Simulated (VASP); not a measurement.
# In (Fm-3m) in VASP: settings compared, part 3 of 3

VASP 6.6.1.

## (6) Electric field gradients, r2SCAN

This run uses another cell than the first one, of 27.50 Å³/atom, 0.976 times its volume.

Contents of POSCAR:

```
In
1.0
    0.0000000000      2.3956139017      2.3956139017
    2.3956139017      0.0000000000      2.3956139017
    2.3956139017      2.3956139017      0.0000000000
In
1
Direct
    0.0000000000      0.0000000000      0.0000000000
```

Contents of INCAR.step1:

```
PREC     = Accurate       # precision mode
ENCUT    = 520            # plane-wave cutoff, eV
ISMEAR   = -1             # smearing method
SIGMA    = 0.05           # smearing width, eV
LREAL    = False          # projectors in reciprocal space
LASPH    = True           # aspherical terms in the spheres
NELM     = 80             # most SCF steps
NBANDS   = 12             # bands
GGA      = PE             # functional
ALGO     = Normal         # electronic algorithm
EDIFF    = 1E-4           # SCF threshold, eV
LWAVE    = True           # write WAVECAR
LCHARG   = False          # write CHGCAR
```

Contents of INCAR.step2:

```
PREC     = Accurate       # precision mode
ENCUT    = 520            # plane-wave cutoff, eV
EDIFF    = 1E-8           # SCF threshold, eV
ISMEAR   = -1             # smearing method
SIGMA    = 0.05           # smearing width, eV
LREAL    = False          # projectors in reciprocal space
LASPH    = True           # aspherical terms in the spheres
NELM     = 80             # most SCF steps
ALGO     = Normal         # electronic algorithm
ISIF     = 2              # what is computed and relaxed
LWAVE    = False          # write WAVECAR
LCHARG   = False          # write CHGCAR
METAGGA  = R2SCAN         # meta-GGA
LMIXTAU  = True         
LEFG     = True         
NBANDS   = 12             # bands
ISTART   = 1
```

Contents of KPOINTS:

```
Automatic mesh
0
Gamma
  15 15 15
```

Potentials or basis: VASP PAW PBE potentials, release 64 (In_d).

Launch:

```bash
$ cat potpaw_PBE.64/In_d/POTCAR > POTCAR
$ cp INCAR.step1 INCAR
$ mpirun -np 1 vasp_std > vasp.out
$ cp INCAR.step2 INCAR
$ mpirun -np 1 vasp_std > vasp.out
```

OUTCAR:

```text
PREC = Accurate
   ENCUT = 520
   EDIFF = 1E-8
   ISMEAR = -1
   LREAL = False
   LASPH = True
   NELM = 80
   ISIF = 2
   METAGGA = R2SCAN
   ISTART = 1

 ion  position               nearest neighbor table
   1  0.000  0.000  0.000-

  LATTYP: Found a face centered cubic cell.
 ALAT       =     4.7912278034

  Lattice vectors:

 A1 = (   0.0000000000,   2.3956139017,   2.3956139017)
 A2 = (   2.3956139017,   0.0000000000,   2.3956139017)
 A3 = (   2.3956139017,   2.3956139017,   0.0000000000)

Analysis of symmetry for initial positions (statically):
=====================================================================
 Subroutine PRICEL returns:
 Original cell was already a primitive cell.

 Routine SETGRP: Setting up the symmetry group for a
 face centered cubic supercell.

 Subroutine GETGRP returns: Found 48 space group operations
 (whereof 48 operations were pure point group operations)
 out of a pool of 48 trial point group operations.

The static configuration has the point symmetry O_h .

Analysis of symmetry for dynamics (positions and initial velocities):
=====================================================================
 Subroutine PRICEL returns:
 Original cell was already a primitive cell.

 Routine SETGRP: Setting up the symmetry group for a
 face centered cubic supercell.

 Subroutine GETGRP returns: Found 48 space group operations
 (whereof 48 operations were pure point group operations)
 out of a pool of 48 trial point group operations.

The dynamic configuration has the point symmetry O_h .

 Subroutine INISYM returns: Found 48 space group operations
 (whereof 48 operations are pure point group operations),
 and found     1 'primitive' translations

----------------------------------------------------------------------------------------

                                     Primitive cell

  volume of cell :      27.4967

  direct lattice vectors                    reciprocal lattice vectors
     0.000000000  2.395613902  2.395613902    -0.208714768  0.208714768  0.208714768
     2.395613902  0.000000000  2.395613902     0.208714768 -0.208714768  0.208714768
     2.395613902  2.395613902  0.000000000     0.208714768  0.208714768 -0.208714768

  length of vectors
     3.387909670  3.387909670  3.387909670     0.361504583  0.361504583  0.361504583

  position of ions in fractional coordinates (direct lattice)
     0.000000000  0.000000000  0.000000000

  ion indices of the primitive-cell ions
   primitive index   ion index
                 1           1

----------------------------------------------------------------------------------------

 KPOINTS: Automatic mesh

Automatic generation of k-mesh.
 Grid dimensions read from file:
 generate k-points for:   15   15   15

[... 66 lines left out ...]
   NSW    =      0    number of steps for IOM
   IBRION =     -1    ionic relax: 0-MD 1-quasi-New 2-CG
   NFREE  =      0    steps in history (QN), initial steepest desc. (CG)
   ISIF   =      2    stress and relaxation
   ISYM   =      2    0-nonsym 1-usesym 2-fastsym
   POTIM  = 0.5000    time-step for ionic-motion
   TEBEG  =    0.0;   TEEND  =   0.0 temperature during run
   PSTRESS=    0.0 pullay stress
   NELECT =      13.0000    total number of electrons
   NUPDOWN=      -1.0000    fix difference up-down
   EMIN   =  10.00;   EMAX   =-10.00  energy-range for DOS
   EFERMI =   0.00;   METHOD = LEGACY
   ISMEAR =    -1;   SIGMA  =   0.05  broadening in eV -4-tet -1-fermi 0-gaus
   EFERMI_NEDOS =   21; number of points for ismear=-14 and -15
   IALGO  =     38    algorithm
   IMIX   =      4    mixing-type and parameters
     AMIX     =   0.40;   BMIX     =  1.00
     AMIX_MAG =   1.60;   BMIX_MAG =  1.00
  volume/ion in A,a.u.               =      27.50       185.56
  Fermi-wavevector in a.u.,A,eV,Ry     =   1.275349  2.410061 22.130089  1.626516
  Thomas-Fermi vector in A             =   2.408066
   LORBIT       =      0    0 simple, 1 ext, 2 COOP (PROOUT), +10 PAW based schemes
   METAGGA = R2SCAN    functional components
   LHFCALC =     F    Hartree Fock is set to
   AEXX    =    0.0000 exact exchange contribution
   IVDW    =     0    specifies the selected vdW correction
   LEPSILON=     F    determine dielectric tensor
   LRPA    =     F    only Hartree local field effects (RPA)
 non-spin polarized calculation
  energy-cutoff  :      520.00
  volume of cell :       27.50
 maximum number of plane-waves:       754
 NGX is ok and might be reduce to    28
   NGX = 13   NGY = 13   NGZ = 13

 number of electron      12.9999997 magnetization

 Free energy of the ion-electron system (eV)
  ---------------------------------------------------
  ext. energy  EPLUGINS =         0.00000000
  ---------------------------------------------------
  free energy    TOTEN  =       -22.56692842 eV

  energy without entropy =      -22.56177170  energy(sigma->0) =      -22.56435006

 E-fermi :   6.9064     XC(G=0): -10.8135

 val. band max:        6.9061069460   @ k =  -0.3333   0.3333   0.0000
 cond. band min:       6.9251299230   @ k =  -0.4667   0.4000   0.0667
 fundamental gap:      0.0190229770
 Fermi energy:         6.9063708647

 k-point     1 :       0.0000    0.0000    0.0000
  band No.  band energies     occupation
      1      -8.2492      2.00000
      2      -8.2492      2.00000
      3      -8.2492      2.00000
      4      -8.0923      2.00000
      5      -8.0923      2.00000
      6      -2.7552      2.00000
      7      17.6652      0.00000
      8      17.6652      0.00000
      9      17.6653      0.00000
     10      18.9610      0.00000
     11      21.0934      0.00000
     12      21.0934      0.00000
[... 331 lines left out ...]
 k-point    24 :       0.2000    0.1333    0.0000
  band No.  band energies     occupation
      1      -8.2946      2.00000
      2      -8.1772      2.00000
      3      -8.1727      2.00000
      4      -8.1383      2.00000
      5      -8.0562      2.00000
      6      -1.8614      2.00000
      7      13.5551      0.00000
      8      14.8238      0.00000
      9      15.9144      0.00000
     10      17.4956      0.00000
     11      18.9428      0.00000
     12      23.6366      0.00000

 [... further k-points ...]
[... 5 lines left out ...]
  --------------------------------------------------------------------------------------
  -------------------------------------------------------------------------------------
  Total       -0.2951059     -0.2951059     -0.2951059     -0.0000000      0.0000000     -0.0000000
  in kB      -17.1952297    -17.1952297    -17.1952297     -0.0000000      0.0000000     -0.0000000
  external PRESSURE =     -17.1952297 kB  Pullay stress =       0.0000000 kB

 VOLUME and BASIS-vectors are now :
 -----------------------------------------------------------------------------
  energy-cutoff  :      520.00
  volume of cell :       27.50
      direct lattice vectors                 reciprocal lattice vectors
     0.000000000  2.395613902  2.395613902    -0.208714768  0.208714768  0.208714768
     2.395613902  0.000000000  2.395613902     0.208714768 -0.208714768  0.208714768
     2.395613902  2.395613902  0.000000000     0.208714768  0.208714768 -0.208714768

 POSITION                                       TOTAL-FORCE (eV/Angst)
 -----------------------------------------------------------------------------------
      0.00000      0.00000      0.00000         0.000000      0.000000      0.000000
 -----------------------------------------------------------------------------------
    total drift:                               -0.000000     -0.000000     -0.000000

  FREE ENERGIE OF THE ION-ELECTRON SYSTEM (eV)
  ---------------------------------------------------
  free  energy   TOTEN  =       -22.5669284156 eV

  energy  without entropy=      -22.5617716985  energy(sigma->0) =      -22.56435006

 Electric field gradients (V/A^2)
---------------------------------------------------------------------
 ion       V_xx      V_yy      V_zz      V_xy      V_xz      V_yz
---------------------------------------------------------------------
   1       0.000     0.000     0.000    -0.001    -0.001    -0.001
---------------------------------------------------------------------

 Electric field gradients after diagonalization (V/A^2)
 (convention: |V_zz| > |V_xx| > |V_yy|)
----------------------------------------------------------------------
 ion       V_xx      V_yy      V_zz     asymmetry (V_yy - V_xx)/ V_zz
----------------------------------------------------------------------
   1       0.001     0.001    -0.003       0.000
----------------------------------------------------------------------

           NMR quadrupolar parameters

 Cq : quadrupolar parameter    Cq=e*Q*V_zz/h
 eta: asymmetry parameters     (V_yy - V_xx)/ V_zz
 Q  : nuclear electric quadrupole moment in mb (millibarn)
----------------------------------------------------------------------
 ion       Cq(MHz)       eta       Q (mb)
----------------------------------------------------------------------
   1      -0.000       0.000       1.000
----------------------------------------------------------------------
```

It took 96 s on 1 thread of Intel Xeon 6975P-C (Granite Rapids), shared host; peak memory 0.18 GiB.

Results:

| Item | Value |
| --- | --- |
| Free energy | -22.5669 eV |
| Pressure | -1.7 GPa |

Levels at points of the mesh, in eV from the Fermi level:
| k point | band 2 | band 3 | band 4 | band 5 | band 6 | band 7 | band 8 | band 9 | band 10 | band 11 |
| --- | --- | --- | --- | --- | --- | --- | --- | --- | --- | --- |
| (0.00, 0.00, 0.00) | -15.16 | -15.16 | -15.00 | -15.00 | -9.66 | 10.76 | 10.76 | 10.76 | 12.05 | 14.19 |

Caveat: without QUAD_EFG the Cq values of the log hold for a quadrupole moment of 1 mb, not for the nuclei; the PAW data sets were made with another functional, which shifts forces and pressure a little; spin-orbit coupling is left out, which moves the levels of the heavy elements.

## (7) Summary

```tsv
level	potentials or basis	cell	gap on the mesh (eV)	pressure (GPa)
PBE	VASP PAW PBE potentials, release 64 (In_d)	a = 3.416 Å, angles 60.0°, 1 atom	none	-0.8
PBE	VASP PAW PBE potentials, release 64 (In_d)	a = 3.443 Å, angles 60.0°, 1 atom	none	-1.5
LDA	VASP PAW LDA potentials, release 64 (In_d)	a = 3.388 Å, angles 60.0°, 1 atom	none	-4.1
PBEsol	VASP PAW PBE potentials, release 64 (In_d)	a = 3.388 Å, angles 60.0°, 1 atom	none	-2.7
r2SCAN	VASP PAW PBE potentials, release 64 (In_d)	a = 3.388 Å, angles 60.0°, 1 atom	none	-1.7
```

Alike in all rows: task electric field gradients; no spin polarisation; k mesh 15 × 15 × 15; cutoff (eV) 520; smearing fermi-dirac 0.05 eV.

Caveats: spin-orbit coupling is left out, which moves the levels of the heavy elements; the PAW data sets were made with another functional, which shifts forces and pressure a little (some runs).

Total energies depend on the potentials used, so only differences within one code and one set of settings carry meaning.
